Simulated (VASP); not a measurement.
A run of VASP 6.6.1 is set up as follows.

File POSCAR:

```
NiO
1.0
    0.0000000000      2.0621708800      2.0621708800
    2.0621708800      0.0000000000      2.0621708800
    2.0621708800      2.0621708800      0.0000000000
Ni O
1 1
Direct
    0.0000000000      0.0000000000      0.0000000000
    0.7500000000      0.7500000000      0.7500000000
```

File INCAR.step1:

```
SYSTEM = NiO
PREC     = Accurate       ! precision mode
ENCUT    = 520            ! plane-wave cutoff, eV
EDIFF    = 1E-5           ! SCF threshold, eV
ISMEAR   = -1             ! smearing method
SIGMA    = 0.05           ! smearing width, eV
LREAL    = .FALSE.        ! projectors in reciprocal space
LASPH    = .TRUE.         ! aspherical terms in the spheres
NELM     = 150            ! most SCF steps
ALGO     = Normal         ! electronic algorithm
ISIF     = 2              ! what is computed and relaxed
LWAVE    = .TRUE.         ! write WAVECAR
LCHARG   = .FALSE.        ! write CHGCAR
ISPIN    = 2              ! spin polarisation
MAGMOM   = 1 0            ! initial moments
LORBIT   = 11             ! projections on sites
LMAXMIX  = 4              ! l up to which the mixer works
NBANDS   = 19             ! bands
GGA      = PE             ! functional
KPAR     = 2
```

File INCAR.step2:

```
SYSTEM = NiO
PREC     = Accurate       ! precision mode
ENCUT    = 520            ! plane-wave cutoff, eV
EDIFF    = 1E-6           ! SCF threshold, eV
ISMEAR   = -1             ! smearing method
SIGMA    = 0.05           ! smearing width, eV
LREAL    = .FALSE.        ! projectors in reciprocal space
LASPH    = .TRUE.         ! aspherical terms in the spheres
NELM     = 150            ! most SCF steps
ALGO     = Normal         ! electronic algorithm
ISIF     = 2              ! what is computed and relaxed
LWAVE    = .FALSE.        ! write WAVECAR
LCHARG   = .FALSE.        ! write CHGCAR
ISPIN    = 2              ! spin polarisation
MAGMOM   = 1 0            ! initial moments
LORBIT   = 11             ! projections on sites
LMAXMIX  = 4              ! l up to which the mixer works
METAGGA  = R2SCAN         ! meta-GGA
LHFCALC  = .TRUE.         ! exact exchange
AEXX     = 0.5            ! exact-exchange fraction
LMIXTAU  = .TRUE.       
PRECFOCK = Normal       
NBANDS   = 19             ! bands
ISTART   = 1            
KPAR     = 2
```

KPOINTS

```
regular mesh
0
G
  6 6 6
  0 0 0
```

Potentials or basis: VASP PAW PBE potentials, release 64 (Ni, O).

The run is started by

```sh
$ cat potpaw_PBE.64/Ni/POTCAR potpaw_PBE.64/O/POTCAR > POTCAR
$ cp INCAR.step1 INCAR
$ mpirun -np 2 vasp_std > vasp.out
$ cp INCAR.step2 INCAR
$ mpirun -np 2 vasp_std > vasp.out
```

**Question.** Estimate the pressure.

**Answer.** 58.3 GPa.

**Question.** Estimate the net moment.

**Answer.** 2.00 μB per cell.

Caveat: the k points lie up to 0.44 Å⁻¹ apart, too coarse for converged energies and pressures of a metal; the PAW data sets were made with another functional, which shifts forces and pressure a little; a cell with one magnetic atom can't hold antiferromagnetic order, which such compounds often take.

Time and hardware: the r2SCAN50 single point behind this (2 atoms in its input) took 33 min (wall time) on 2 MPI ranks of AMD EPYC 9R45 (Zen 5). The host was shared, so the time is rough.
